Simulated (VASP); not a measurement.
Set up this calculation in VASP 6.6.1, as the native input.

- Task: single point
- Functional: PBEsol
- Potentials or basis: VASP PAW PBE potentials, release 64 (Sn_d, O)
- Cutoff: 520 eV
- k mesh: 8 × 6 × 6
- Occupations: gaussian, width 0.05 eV
- Spin: no spin polarisation
- Dipole correction: no
- Further INCAR settings: ALGO = Normal; EDIFF = 1e-06; NBANDS = 28

The structure of SnO lies in POSCAR:

```
SnO
1.0
    3.2947296765      0.0345498169      0.1196505400
    0.0584318814      5.6708029998      0.0118825040
    0.1505693704      0.0088414973      3.9880210846
Sn O
2 2
Direct
    0.0079723308      0.2317168930      0.5112960176
    0.5055998716      0.7799418829      0.0088818814
   -0.0058205024      0.8874335333      0.7392167085
    0.4922483000      0.1009076909      0.2406073925
```

This cell differs from its parent crystal: atoms moved at random and the cell strained at random.

The input as run:

INCAR

```
PREC = Accurate ; ENCUT = 520
EDIFF = 1E-6 ; ISMEAR = 0
SIGMA = 0.05 ; LREAL = False
LASPH = True ; NELM = 80
ALGO = Normal ; ISIF = 2
LWAVE = False ; LCHARG = False
GGA = PS ; NBANDS = 28
```

KPOINTS

```
regular mesh
0
Gamma
  8 6 6
```

Potentials or basis: VASP PAW PBE potentials, release 64 (Sn_d, O).

Run with:

```sh
$ cat potpaw_PBE.64/Sn_d/POTCAR potpaw_PBE.64/O/POTCAR > POTCAR
$ mpirun -np 1 vasp_std > vasp.out
```

Results of the run:

* Pressure: 7.3 GPa
* Largest force: 2.566 eV/Å
* Band gap on the k mesh: 1.31 eV (least direct gap 2.00 eV)

Caveat: the cell differs from its parent crystal (atoms moved at random and the cell strained at random); the cell stands under pressure; the PAW data sets were made with another functional, which shifts forces and pressure a little; spin-orbit coupling is left out, which moves the levels of the heavy elements.

Run time: 4 min on 1 thread of Intel(R) Xeon(R) Platinum 8259CL CPU @ 2.50GHz (Skylake/Cascade Lake), with other jobs on the host, peak memory 0.36 GiB.
